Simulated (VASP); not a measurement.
# GaAs (Pmm2) in VASP: further runs

Runs on GaAs. Level: PBE. Tasks: single point.

All numbers are computed with VASP 6.6.1; they aren't measurements. Logs are shortened: lines on timing, memory, paths and dates and some standing lists are left out, and cuts for length are marked.

### Step 1. The cell of the first run

The typed cell holds 2 atoms: a = 2.699 Å, b = 5.395 Å, c = 2.744 Å, α = 90.00°, β = 90.00°, γ = 90.00°.

### Step 2. Single point, PBE (strain -0.0100 x Voigt [0, 1, 0, 0, 0, 0])

INCAR reads:

```
PREC = Accurate
ENCUT = 520
EDIFF = 1E-6
ISMEAR = 0
SIGMA = 0.15
LREAL = F
LASPH = T
NELM = 80
ALGO = Normal
ISIF = 2
LWAVE = F
LCHARG = F
GGA = PE
NBANDS = 16
```

KPOINTS reads:

```
Automatic mesh
0
Gamma
  22 12 22
```

POSCAR reads:

```
GaAs
1.0
    2.6990449059      0.0000000000      0.0000000000
    0.0000000000      5.3948563134      0.0000000000
    0.0000000000      0.0000000000      2.7443774879
Ga As
1 1
Direct
    0.0000000000      0.5000000000      0.8247705927
    0.0000000000      0.0000000000      0.8252294073
```

Potentials or basis: VASP PAW PBE potentials, release 64 (Ga_d, As).

The run is started by

```sh
$ cat potpaw_PBE.64/Ga_d/POTCAR potpaw_PBE.64/As/POTCAR > POTCAR
$ mpirun -np 1 vasp_std > vasp.out
```

OUTCAR:

```text
PREC = Accurate
   ENCUT = 520
   EDIFF = 1E-6
   ISMEAR = 0
   LREAL = F
   LASPH = T
   NELM = 80
   ISIF = 2
   GGA = PE

 ion  position               nearest neighbor table
   1  0.000  0.500  0.825-   2 2.70   2 2.70
   2  0.000  0.000  0.825-   1 2.70   1 2.70

  LATTYP: Found a simple orthorhombic cell.
 ALAT       =     2.6990449059
 B/A-ratio  =     1.0167957865
 C/A-ratio  =     1.9988019842

  Lattice vectors:

 A1 = (  -2.6990449059,   0.0000000000,   0.0000000000)
 A2 = (   0.0000000000,   0.0000000000,   2.7443774879)
 A3 = (   0.0000000000,   5.3948563134,   0.0000000000)

Analysis of symmetry for initial positions (statically):
=====================================================================
 Subroutine PRICEL returns:
 Original cell was already a primitive cell.

 Routine SETGRP: Setting up the symmetry group for a
 simple orthorhombic supercell.

 Subroutine GETGRP returns: Found  4 space group operations
 (whereof  4 operations were pure point group operations)
 out of a pool of  8 trial point group operations.

The static configuration has the point symmetry C_2v.

Analysis of symmetry for dynamics (positions and initial velocities):
=====================================================================
 Subroutine PRICEL returns:
 Original cell was already a primitive cell.

 Routine SETGRP: Setting up the symmetry group for a
 simple orthorhombic supercell.

 Subroutine GETGRP returns: Found  4 space group operations
 (whereof  4 operations were pure point group operations)
 out of a pool of  8 trial point group operations.

The dynamic configuration has the point symmetry C_2v.

 Subroutine INISYM returns: Found  4 space group operations
 (whereof  4 operations are pure point group operations),
 and found     1 'primitive' translations

----------------------------------------------------------------------------------------

                                     Primitive cell

  volume of cell :      39.9608

  direct lattice vectors                    reciprocal lattice vectors
     2.699044906  0.000000000  0.000000000     0.370501431  0.000000000  0.000000000
     0.000000000  5.394856313  0.000000000     0.000000000  0.185361749  0.000000000
     0.000000000  0.000000000  2.744377488     0.000000000  0.000000000  0.364381359

  length of vectors
     2.699044906  5.394856313  2.744377488     0.370501431  0.185361749  0.364381359

  position of ions in fractional coordinates (direct lattice)
     0.000000000  0.500000000  0.824770593
     0.000000000  0.000000000  0.825229407

  ion indices of the primitive-cell ions
   primitive index   ion index
                 1           1
                 2           2

----------------------------------------------------------------------------------------

 KPOINTS: Automatic mesh

Automatic generation of k-mesh.
 Grid dimensions read from file:
 generate k-points for:   22   12   22

 Generating k-lattice:

  Cartesian coordinates                     Fractional coordinates (reciprocal lattice)
     0.016840974  0.000000000  0.000000000     0.045454545  0.000000000  0.000000000
     0.000000000  0.015446812  0.000000000     0.000000000  0.083333333  0.000000000
     0.000000000  0.000000000  0.016562789     0.000000000  0.000000000  0.045454545

  Length of vectors
     0.016840974  0.015446812  0.016562789

  Shift w.r.t. Gamma in fractional coordinates (k-lattice)
     0.000000000  0.000000000  0.000000000

 Subroutine IBZKPT returns following result:
 ===========================================

 Found   1008 irreducible k-points:

 Following reciprocal coordinates:
            Coordinates               Weight
  0.000000  0.000000  0.000000      1.000000
  0.045455  0.000000  0.000000      2.000000
  0.090909  0.000000  0.000000      2.000000
  0.136364  0.000000  0.000000      2.000000
  0.181818  0.000000  0.000000      2.000000
  0.227273  0.000000  0.000000      2.000000
[... 16 lines left out ...]
  0.454545  0.083333  0.000000      4.000000
  0.500000  0.083333  0.000000      2.000000
 [... further k-points ...]
   k-points           NKPTS =   1008   k-points in BZ     NKDIM =   1008   number of bands    NBANDS=     16
   number of dos      NEDOS =    301   number of ions     NIONS =      2
   total plane-waves  NPLWV =  16000
   dimension x,y,z NGX =    20 NGY =   40 NGZ =   20
   dimension x,y,z NGXF=    40 NGYF=   80 NGZF=   40
   ions per type =               1   1
   NGX,Y,Z   is equivalent  to a cutoff of  12.32, 12.33, 12.12 a.u.
   NGXF,Y,Z  is equivalent  to a cutoff of  24.64, 24.65, 24.23 a.u.
 SYSTEM =  unknown system
   PREC   = accura    normal or accurate (medium, high low for compatibility)
   ISTART =      0    job   : 0-new  1-cont  2-samecut
   ICHARG =      2    charge: 1-file 2-atom 10-const
   ISPIN  =      1    spin polarized calculation?
   LNONCOLLINEAR =      F non collinear calculations
   LSORBIT =      F    spin-orbit coupling
   LASPH  =      T    aspherical Exc in radial PAW
   ENCUT  =  520.0 eV  38.22 Ry    6.18 a.u.   5.02 10.03  5.10*2*pi/ulx,y,z
   NELM   =     80;   NELMIN=  2; NELMDL= -5     # of ELM steps
   EDIFF  = 0.1E-05   stopping-criterion for ELM
   LREAL  =      F    real-space projection
   EDIFFG = 0.1E-04   stopping-criterion for IOM
   NSW    =      0    number of steps for IOM
   IBRION =     -1    ionic relax: 0-MD 1-quasi-New 2-CG
   NFREE  =      0    steps in history (QN), initial steepest desc. (CG)
   ISIF   =      2    stress and relaxation
   ISYM   =      2    0-nonsym 1-usesym 2-fastsym
   POTIM  = 0.5000    time-step for ionic-motion
   TEBEG  =    0.0;   TEEND  =   0.0 temperature during run
   PSTRESS=    0.0 pullay stress
   NELECT =      18.0000    total number of electrons
   NUPDOWN=      -1.0000    fix difference up-down
   EMIN   =  10.00;   EMAX   =-10.00  energy-range for DOS
   EFERMI =   0.00;   METHOD = LEGACY
   ISMEAR =     0;   SIGMA  =   0.15  broadening in eV -4-tet -1-fermi 0-gaus
   EFERMI_NEDOS =   21; number of points for ismear=-14 and -15
   IALGO  =     38    algorithm
   IMIX   =      4    mixing-type and parameters
     AMIX     =   0.40;   BMIX     =  1.00
     AMIX_MAG =   1.60;   BMIX_MAG =  1.00
  volume/ion in A,a.u.               =      19.98       134.83
  Fermi-wavevector in a.u.,A,eV,Ry     =   1.254934  2.371482 21.427279  1.574861
  Thomas-Fermi vector in A             =   2.388715
   LORBIT       =      0    0 simple, 1 ext, 2 COOP (PROOUT), +10 PAW based schemes
   GGA     = PE    functional components
   LHFCALC =     F    Hartree Fock is set to
   AEXX    =    0.0000 exact exchange contribution
   IVDW    =     0    specifies the selected vdW correction
   LEPSILON=     F    determine dielectric tensor
   LRPA    =     F    only Hartree local field effects (RPA)
 non-spin polarized calculation
 Gauss-broadening in eV      SIGMA  =   0.15
  energy-cutoff  :      520.00
  volume of cell :       39.96
 maximum number of plane-waves:      1098
   NGX = 11   NGY = 21   NGZ = 11

 number of electron      18.0000021 magnetization

 Free energy of the ion-electron system (eV)
  ---------------------------------------------------
  ext. energy  EPLUGINS =         0.00000000
  ---------------------------------------------------
  free energy    TOTEN  =        -7.44710680 eV

  energy without entropy =       -7.43852846  energy(sigma->0) =       -7.44281763

 E-fermi :   5.2292     XC(G=0): -10.5173

 val. band max:        5.2259750310   @ k =   0.0000   0.5000   0.2727
 cond. band min:       5.2292929490   @ k =   0.4545   0.0000   0.4545
 fundamental gap:      0.0033179180
 Fermi energy:         5.2291685929

 k-point     1 :       0.0000    0.0000    0.0000
  band No.  band energies     occupation
      1      -9.8859      2.00000
      2      -9.7973      2.00000
      3      -9.4627      2.00000
      4      -9.4480      2.00000
      5      -9.3884      2.00000
      6      -8.4241      2.00000
[... 8 lines left out ...]
     15      16.4339      0.00000
     16      17.2892      0.00000

 k-point     2 :       0.0455    0.0000    0.0000
  band No.  band energies     occupation
      1      -9.8795      2.00000
      2      -9.7930      2.00000
      3      -9.4624      2.00000
      4      -9.4523      2.00000
      5      -9.3914      2.00000
      6      -8.3861      2.00000
[... 8 lines left out ...]
     15      16.0487      0.00000
     16      17.4830      0.00000

 k-point     3 :       0.0909    0.0000    0.0000
  band No.  band energies     occupation
      1      -9.8623      2.00000
      2      -9.7796      2.00000
      3      -9.4649      2.00000
      4      -9.4613      2.00000
      5      -9.4002      2.00000
      6      -8.2720      2.00000
[... 8 lines left out ...]
     15      16.4170      0.00000
     16      18.1041      0.00000

 k-point     4 :       0.1364    0.0000    0.0000
  band No.  band energies     occupation
      1      -9.8393      2.00000
      2      -9.7553      2.00000
      3      -9.4847      2.00000
      4      -9.4597      2.00000
      5      -9.4140      2.00000
      6      -8.0818      2.00000
[... 8 lines left out ...]
     15      16.6017      0.00000
     16      16.8192      0.00000
[... 324 lines left out ...]
 k-point    22 :       0.4091    0.0833    0.0000
  band No.  band energies     occupation
      1      -9.7573      2.00000
      2      -9.6369      2.00000
      3      -9.5234      2.00000
      4      -9.4842      2.00000
      5      -9.4465      2.00000
      6      -5.6324      2.00000
[... 8 lines left out ...]
     15      18.6385      0.00000
     16      19.5529      0.00000

 k-point    23 :       0.4545    0.0833    0.0000
  band No.  band energies     occupation
      1      -9.7534      2.00000
      2      -9.6484      2.00000
      3      -9.5320      2.00000
      4      -9.4620      2.00000
      5      -9.4455      2.00000
      6      -5.2483      2.00000
[... 8 lines left out ...]
     15      19.0023      0.00000
     16      19.6626      0.00000

 k-point    24 :       0.5000    0.0833    0.0000
  band No.  band energies     occupation
      1      -9.7521      2.00000
      2      -9.6524      2.00000
      3      -9.5349      2.00000
      4      -9.4544      2.00000
      5      -9.4451      2.00000
      6      -5.0938      2.00000
[... 8 lines left out ...]
     15      19.1490      0.00000
     16      19.6507      0.00000

 [... further k-points ...]
[... 5 lines left out ...]
  --------------------------------------------------------------------------------------
  -------------------------------------------------------------------------------------
  Total        0.4226620      0.4270521     -0.2925919      0.0000000      0.0000000      0.0000000
  in kB       16.9461058     17.1221242    -11.7311064      0.0000000      0.0000000      0.0000000
  external PRESSURE =       7.4457079 kB  Pullay stress =       0.0000000 kB

 VOLUME and BASIS-vectors are now :
 -----------------------------------------------------------------------------
  energy-cutoff  :      520.00
  volume of cell :       39.96
      direct lattice vectors                 reciprocal lattice vectors
     2.699044906  0.000000000  0.000000000     0.370501431  0.000000000  0.000000000
     0.000000000  5.394856313  0.000000000     0.000000000  0.185361749  0.000000000
     0.000000000  0.000000000  2.744377488     0.000000000  0.000000000  0.364381359

 POSITION                                       TOTAL-FORCE (eV/Angst)
 -----------------------------------------------------------------------------------
      0.00000      2.69743      2.26348         0.000000      0.000000      0.000134
      0.00000      0.00000      2.26474         0.000000      0.000000     -0.000134
 -----------------------------------------------------------------------------------
    total drift:                               -0.000000      0.000000      0.000025

  FREE ENERGIE OF THE ION-ELECTRON SYSTEM (eV)
  ---------------------------------------------------
  free  energy   TOTEN  =        -7.4471068005 eV

  energy  without entropy=       -7.4385284572  energy(sigma->0) =       -7.44281763
```

Run time: 2.9 min. Hardware: 1 thread of Intel Xeon 6975P-C (Granite Rapids), shared host; peak memory 0.71 GiB.

What came out:

```yaml
Free_energy: -7.4471 eV
Pressure: 0.7 GPa
Band_gap_on_the_k_mesh: zero (bands 9 and 10 overlap by 6.63 eV)
```

Caveat: the cell differs from its parent crystal (strain -0.0100 x Voigt [0, 1, 0, 0, 0, 0]).

### Step 3. Single point, PBE (strain +0.0100 x Voigt [0, 1, 0, 0, 0, 0])

INCAR reads:

```
PREC     = Accurate       # precision mode
ENCUT    = 520            # plane-wave cutoff, eV
EDIFF    = 1E-6           # SCF threshold, eV
ISMEAR   = 0              # smearing method
SIGMA    = 0.15           # smearing width, eV
LREAL    = False          # projectors in reciprocal space
LASPH    = True           # aspherical terms in the spheres
NELM     = 80             # most SCF steps
ALGO     = Normal         # electronic algorithm
ISIF     = 2              # what is computed and relaxed
LWAVE    = False          # write WAVECAR
LCHARG   = False          # write CHGCAR
GGA      = PE             # functional
NBANDS   = 16             # bands
```

KPOINTS is that of step 2.

Edit POSCAR of step 2 so:

```diff
@@ -3,3 +3,3 @@
     2.6990449059      0.0000000000      0.0000000000
-    0.0000000000      5.3948563134      0.0000000000
+    0.0000000000      5.5038433096      0.0000000000
     0.0000000000      0.0000000000      2.7443774879
```

Potentials or basis: VASP PAW PBE potentials, release 64 (Ga_d, As).

The run is started by

```sh
$ cat potpaw_PBE.64/Ga_d/POTCAR potpaw_PBE.64/As/POTCAR > POTCAR
$ mpirun -np 1 vasp_std > vasp.out
```

OUTCAR:

```text
PREC = Accurate
   ENCUT = 520
   EDIFF = 1E-6
   ISMEAR = 0
   LREAL = False
   LASPH = True
   NELM = 80
   ISIF = 2
   GGA = PE

 ion  position               nearest neighbor table
   1  0.000  0.500  0.825-   2 2.75   2 2.75
   2  0.000  0.000  0.825-   1 2.75   1 2.75

  LATTYP: Found a simple orthorhombic cell.
 ALAT       =     2.6990449059
 B/A-ratio  =     1.0167957865
 C/A-ratio  =     2.0391818223

  Lattice vectors:

 A1 = (  -2.6990449059,   0.0000000000,   0.0000000000)
[... 191 lines left out ...]
      6      -8.5239      2.00000
[... 433 lines left out ...]
      3      -9.7282      2.00000
      4      -9.6399      2.00000
      5      -9.6364      2.00000
      6      -5.1905      2.00000
[... 8 lines left out ...]
     15      18.9286      0.00000
     16      19.0472      0.00000

 [... further k-points ...]
[... 5 lines left out ...]
  --------------------------------------------------------------------------------------
  -------------------------------------------------------------------------------------
  Total        0.3185739     -0.3187089     -0.3366061      0.0000000      0.0000000      0.0000000
  in kB       12.5198966    -12.5252023    -13.2285602      0.0000000      0.0000000      0.0000000
  external PRESSURE =      -4.4112887 kB  Pullay stress =       0.0000000 kB

 VOLUME and BASIS-vectors are now :
 -----------------------------------------------------------------------------
  energy-cutoff  :      520.00
  volume of cell :       40.77
      direct lattice vectors                 reciprocal lattice vectors
     2.699044906  0.000000000  0.000000000     0.370501431  0.000000000  0.000000000
     0.000000000  5.503843310  0.000000000     0.000000000  0.181691219  0.000000000
     0.000000000  0.000000000  2.744377488     0.000000000  0.000000000  0.364381359

 POSITION                                       TOTAL-FORCE (eV/Angst)
 -----------------------------------------------------------------------------------
      0.00000      2.75192      2.26348         0.000000      0.000000      0.000190
      0.00000      0.00000      2.26474         0.000000      0.000000     -0.000190
 -----------------------------------------------------------------------------------
    total drift:                                0.000000      0.000000      0.000012

  FREE ENERGIE OF THE ION-ELECTRON SYSTEM (eV)
  ---------------------------------------------------
  free  energy   TOTEN  =        -7.4480304161 eV

  energy  without entropy=       -7.4389577674  energy(sigma->0) =       -7.44349409
```

OSZICAR:

```text
N       E                     dE             d eps       ncg     rms          rms(c)
DAV:   1     0.815170358438E+02    0.81517E+02   -0.85825E+03 32336   0.162E+03
DAV:   2    -0.144938037638E+01   -0.82966E+02   -0.79641E+02 37168   0.323E+02
DAV:   3    -0.738128054119E+01   -0.59319E+01   -0.59004E+01 39752   0.635E+01
DAV:   4    -0.745996932680E+01   -0.78689E-01   -0.78674E-01 39032   0.802E+00
DAV:   5    -0.746095966385E+01   -0.99034E-03   -0.99032E-03 40480   0.843E-01    0.213E+00
DAV:   6    -0.744803245163E+01    0.12927E-01   -0.36842E-02 42944   0.339E+00    0.124E+00
DAV:   7    -0.744778135288E+01    0.25110E-03   -0.11462E-02 43120   0.120E+00    0.217E-01
DAV:   8    -0.744797067318E+01   -0.18932E-03   -0.86687E-04 39976   0.315E-01    0.541E-02
DAV:   9    -0.744801543826E+01   -0.44765E-04   -0.15262E-04 42744   0.163E-01    0.247E-02
DAV:  10    -0.744803058873E+01   -0.15150E-04   -0.21942E-05 38848   0.340E-02    0.508E-03
DAV:  11    -0.744803041606E+01    0.17267E-06   -0.75974E-07 32288   0.989E-03
   1 F= -.74480304E+01 E0= -.74434941E+01  d E =-.907265E-02
```

Run time: 3 min. Hardware: 1 thread of Intel Xeon 6975P-C (Granite Rapids), shared host; peak memory 0.72 GiB.

What came out:

- Free energy: -7.4480 eV
- Pressure: -0.4 GPa
- Band gap on the k mesh: zero (bands 9 and 10 overlap by 6.78 eV)

Caveat: the cell differs from its parent crystal (strain +0.0100 x Voigt [0, 1, 0, 0, 0, 0]).

### Step 4. Single point, PBE (strain +0.0200 x Voigt [0, 1, 0, 0, 0, 0])

INCAR reads:

```
SYSTEM = GaAs
  PREC = Accurate
  ENCUT = 520
  EDIFF = 1E-6
  ISMEAR = 0
  SIGMA = 0.15
  LREAL = .False.
  LASPH = .True.
  NELM = 100
  ALGO = Normal
  ISIF = 2
  LWAVE = .False.
  LCHARG = .False.
  GGA = PE
  NBANDS = 16
```

KPOINTS reads:

```
regular mesh
0
Gamma
  22 12 22
  0 0 0
```

Edit POSCAR of step 3 so:

```diff
@@ -3,3 +3,3 @@
     2.6990449059      0.0000000000      0.0000000000
-    0.0000000000      5.5038433096      0.0000000000
+    0.0000000000      5.5583368077      0.0000000000
     0.0000000000      0.0000000000      2.7443774879
```

The run is started by

```sh
$ cat potpaw_PBE.64/Ga_d/POTCAR potpaw_PBE.64/As/POTCAR > POTCAR
$ mpirun -np 1 vasp_std > vasp.out
```

Wall time 2.7 min (1 thread of Intel Xeon 6975P-C (Granite Rapids), shared host); peak memory 0.73 GiB.

Results (log left out):

```
Free energy            : -7.4433 eV
Pressure               : -0.9 GPa
Band gap on the k mesh : zero (bands 9 and 10 overlap by 6.85 eV)
```

Stress tensor (GPa, compression positive):
```
 1.03  0.00  0.00
 0.00 -2.49  0.00
 0.00  0.00 -1.38
```

Levels at points of the mesh, in eV from the Fermi level:
| k point | band 6 | band 7 | band 8 | band 9 | band 10 | band 11 | band 12 | band 13 |
| --- | --- | --- | --- | --- | --- | --- | --- | --- |
| (0.00, 0.00, 0.00) | -13.51 | -7.98 | -5.38 | 4.85 | 5.42 | 6.01 | 9.44 | 9.82 |
| (0.50, 0.00, 0.00) | -10.18 | -5.84 | -3.52 | -2.37 | -1.89 | 3.50 | 7.19 | 9.08 |
| (0.00, 0.50, 0.00) | -13.37 | -9.43 | -1.21 | 0.15 | 4.99 | 5.55 | 9.65 | 9.73 |
| (0.50, 0.50, 0.00) | -10.11 | -5.52 | -5.26 | -2.88 | 1.97 | 3.75 | 7.18 | 7.28 |
| (0.00, 0.00, 0.50) | -10.44 | -5.81 | -3.81 | -2.56 | -1.90 | 3.43 | 7.55 | 8.87 |
| (0.50, 0.00, 0.50) | -6.97 | -3.30 | -3.03 | 0.20 | 1.19 | 1.19 | 1.41 | 3.39 |
| (0.00, 0.50, 0.50) | -10.37 | -5.51 | -5.47 | -2.91 | 1.75 | 3.52 | 7.14 | 7.65 |
| (0.50, 0.50, 0.50) | -6.93 | -3.08 | -2.81 | -1.43 | 0.39 | 0.59 | 3.92 | 5.39 |

Caveat: the cell differs from its parent crystal (strain +0.0200 x Voigt [0, 1, 0, 0, 0, 0]).

### Step 5. The runs side by side

```tsv
cell	gap on the mesh (eV)	pressure (GPa)
a = 2.699, b = 5.395, c = 2.744 Å, 2 atoms	none	0.7
a = 2.699, b = 5.504, c = 2.744 Å, 2 atoms	none	-0.4
a = 2.699, b = 5.558, c = 2.744 Å, 2 atoms	none	-0.9
```

Alike in all rows: task single point; level PBE; potentials or basis VASP PAW PBE potentials, release 64 (Ga_d, As); no spin polarisation; k mesh 22 × 12 × 22; cutoff (eV) 520; smearing gaussian 0.15 eV.

Absolute energies hang on the potentials; compare differences alone.
